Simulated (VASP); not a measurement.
# W in VASP: notebook, part 2 of 2

VASP 6.6.1.

### 4 Single point, PBE

This run uses another cell than the first one, of 16.09 Å³/atom.

INCAR

```
SYSTEM = W
PREC = Accurate
ENCUT = 500
EDIFF = 1E-6
ISMEAR = 1
SIGMA = 0.1
LREAL = .FALSE.
LASPH = .TRUE.
NELM = 120
ALGO = Normal
ISIF = 2
LWAVE = .FALSE.
LCHARG = .FALSE.
GGA = PE
NBANDS = 13
GGA_COMPAT = .FALSE.
```

KPOINTS

```
regular mesh
0
G
  10 10 10
  0 0 0
```

POSCAR

```
W
1.0
   -1.5823450000      1.5945924472      1.5945924472
    1.5823450000     -1.5945924472      1.5945924472
    1.5823450000      1.5945924472     -1.5945924472
W
1
Direct
    0.0000000000      0.0000000000      0.0000000000
```

Potentials or basis: VASP PAW PBE potentials, release 64 (W_sv).

Command:

```console
> cat potpaw_PBE.64/W_sv/POTCAR > POTCAR
> mpirun -np 1 vasp_std > vasp.out
```

OUTCAR:

```text
SYSTEM = W
   PREC = Accurate
   ENCUT = 500
   EDIFF = 1E-6
   ISMEAR = 1
   LREAL = .FALSE.
   LASPH = .TRUE.
   NELM = 120
   ISIF = 2
   GGA = PE

 ion  position               nearest neighbor table
   1  0.000  0.000  0.000-

  LATTYP: Found a body centered tetragonal cell.
 ALAT       =     3.1891848944
 C/A-ratio  =     0.9923193872

  Lattice vectors:

 A1 = (  -1.5823450000,   1.5945924472,  -1.5945924472)
 A2 = (  -1.5823450000,  -1.5945924472,   1.5945924472)
 A3 = (   1.5823450000,   1.5945924472,   1.5945924472)

Analysis of symmetry for initial positions (statically):
=====================================================================
 Subroutine PRICEL returns:
 Original cell was already a primitive cell.

 Routine SETGRP: Setting up the symmetry group for a
 body centered tetragonal supercell.

 Subroutine GETGRP returns: Found 16 space group operations
 (whereof 16 operations were pure point group operations)
 out of a pool of 16 trial point group operations.

The static configuration has the point symmetry D_4h.

Analysis of symmetry for dynamics (positions and initial velocities):
=====================================================================
 Subroutine PRICEL returns:
 Original cell was already a primitive cell.

 Routine SETGRP: Setting up the symmetry group for a
 body centered tetragonal supercell.

 Subroutine GETGRP returns: Found 16 space group operations
 (whereof 16 operations were pure point group operations)
 out of a pool of 16 trial point group operations.

The dynamic configuration has the point symmetry D_4h.

 Subroutine INISYM returns: Found 16 space group operations
 (whereof 16 operations are pure point group operations),
 and found     1 'primitive' translations

[... 110 lines left out ...]
   IMIX   =      4    mixing-type and parameters
     AMIX     =   0.40;   BMIX     =  1.00
     AMIX_MAG =   1.60;   BMIX_MAG =  1.00
  volume/ion in A,a.u.               =      16.09       108.61
  Fermi-wavevector in a.u.,A,eV,Ry     =   1.562778  2.953222 33.229174  2.442275
  Thomas-Fermi vector in A             =   2.665646
   LORBIT       =      0    0 simple, 1 ext, 2 COOP (PROOUT), +10 PAW based schemes
   GGA     = PE    functional components
   LHFCALC =     F    Hartree Fock is set to
   AEXX    =    0.0000 exact exchange contribution
   IVDW    =     0    specifies the selected vdW correction
   LEPSILON=     F    determine dielectric tensor
   LRPA    =     F    only Hartree local field effects (RPA)
 non-spin polarized calculation
 Methfessel and Paxton  Order N= 1 SIGMA  =   0.10
  energy-cutoff  :      500.00
  volume of cell :       16.09
 maximum number of plane-waves:       420
   NGX =  9   NGY =  9   NGZ =  9

 number of electron      14.0000001 magnetization

 Free energy of the ion-electron system (eV)
  ---------------------------------------------------
  ext. energy  EPLUGINS =         0.00000000
  ---------------------------------------------------
  free energy    TOTEN  =       -12.94711741 eV

  energy without entropy =      -12.94762220  energy(sigma->0) =      -12.94728567

 E-fermi :  11.3895     XC(G=0): -13.5575

 val. band max:       11.2959678538   @ k =   0.5000   0.5000   0.2000
 cond. band min:      11.3984984580   @ k =  -0.3000   0.3000   0.3000
 fundamental gap:      0.1025306042
 Fermi energy:        11.3894960426

 k-point     1 :       0.0000    0.0000    0.0000
  band No.  band energies     occupation
      1     -62.9936      2.00000
      2     -26.5777      2.00000
      3     -26.5777      2.00000
      4     -26.5733      2.00000
      5       1.6725      2.00000
      6       9.9459      2.00000
      7      10.0472      2.00000
      8      10.0472      2.00000
      9      13.3767     -0.00000
     10      13.5114      0.00000
     11      25.6607      0.00000
     12      25.6607      0.00000
     13      25.8090      0.00000
[... 354 lines left out ...]
  band No.  band energies     occupation
      1     -62.8681      2.00000
      2     -27.7361      2.00000
      3     -27.0052      2.00000
      4     -26.6293      2.00000
      5       5.3954      2.00000
      6       7.8181      2.00000
      7      10.8130      2.00000
      8      13.2644     -0.00000
      9      14.5168      0.00000
     10      17.4625      0.00000
     11      21.9590      0.00000
     12      23.5402      0.00000
     13      27.7819      0.00000

 [... further k-points ...]
[... 5 lines left out ...]
  --------------------------------------------------------------------------------------
  -------------------------------------------------------------------------------------
  Total        0.3062790      0.0585025      0.0585025      0.0000000      0.0000000      0.0000000
  in kB       30.4906885      5.8240458      5.8240458      0.0000000      0.0000000      0.0000000
  external PRESSURE =      14.0462600 kB  Pullay stress =       0.0000000 kB

 VOLUME and BASIS-vectors are now :
 -----------------------------------------------------------------------------
  energy-cutoff  :      500.00
  volume of cell :       16.09
      direct lattice vectors                 reciprocal lattice vectors
    -1.582345000  1.594592447  1.594592447     0.000000000  0.313559744  0.313559744
     1.582345000 -1.594592447  1.594592447     0.315986716  0.000000000  0.313559744
     1.582345000  1.594592447 -1.594592447     0.315986716  0.313559744  0.000000000

 POSITION                                       TOTAL-FORCE (eV/Angst)
 -----------------------------------------------------------------------------------
      0.00000      0.00000      0.00000         0.000000      0.000000      0.000000
 -----------------------------------------------------------------------------------
    total drift:                               -0.000000     -0.000000      0.000000

  FREE ENERGIE OF THE ION-ELECTRON SYSTEM (eV)
  ---------------------------------------------------
  free  energy   TOTEN  =       -12.9471174086 eV

  energy  without entropy=      -12.9476221983  energy(sigma->0) =      -12.94728567
```

stdout:

```text
POSCAR found type information on POSCAR W
 POSCAR found :  1 types and       1 ions
 scaLAPACK will be used
 LDA part: xc-table for (Slater+PW92), standard interpolation
 POSCAR, INCAR and KPOINTS ok, starting setup
 FFT: planning ... GRIDC
 FFT: planning ... GRID_SOFT
 FFT: planning ... GRID
 WAVECAR not read
 entering main loop
```

Wall time 12 s (1 thread of AMD EPYC 7R43 (Zen 3), shared host); peak memory 0.1 GiB.

What came out:

| Property | Result |
| --- | --- |
| Free energy | -12.9471 eV |
| Pressure | 1.4 GPa |
| Band gap on the k mesh | zero (bands 7 and 8 overlap by 6.21 eV) |

Stress tensor (GPa, compression positive):
```
3.05 0.00 0.00
0.00 0.58 0.00
0.00 0.00 0.58
```

Levels at points of the mesh, in eV from the Fermi level:
| k point | band 4 | band 5 | band 6 | band 7 | band 8 | band 9 | band 10 | band 11 |
| --- | --- | --- | --- | --- | --- | --- | --- | --- |
| (0.00, 0.00, 0.00) | -37.96 | -9.72 | -1.44 | -1.34 | -1.34 | 1.99 | 2.12 | 14.27 |
| (0.50, 0.00, 0.00) | -37.97 | -6.35 | -3.60 | 0.42 | 1.85 | 2.85 | 5.83 | 10.63 |
| (0.00, 0.50, 0.00) | -37.97 | -6.34 | -3.70 | 0.48 | 1.98 | 2.93 | 5.85 | 10.69 |
| (0.50, 0.50, 0.50) | -38.81 | -5.89 | -5.87 | 4.87 | 4.87 | 4.90 | 7.89 | 7.89 |

Caveat: spin-orbit coupling is left out, which moves the levels of the heavy elements.

The gap in the log of VASP goes by the Fermi energy; the results here count the filled bands.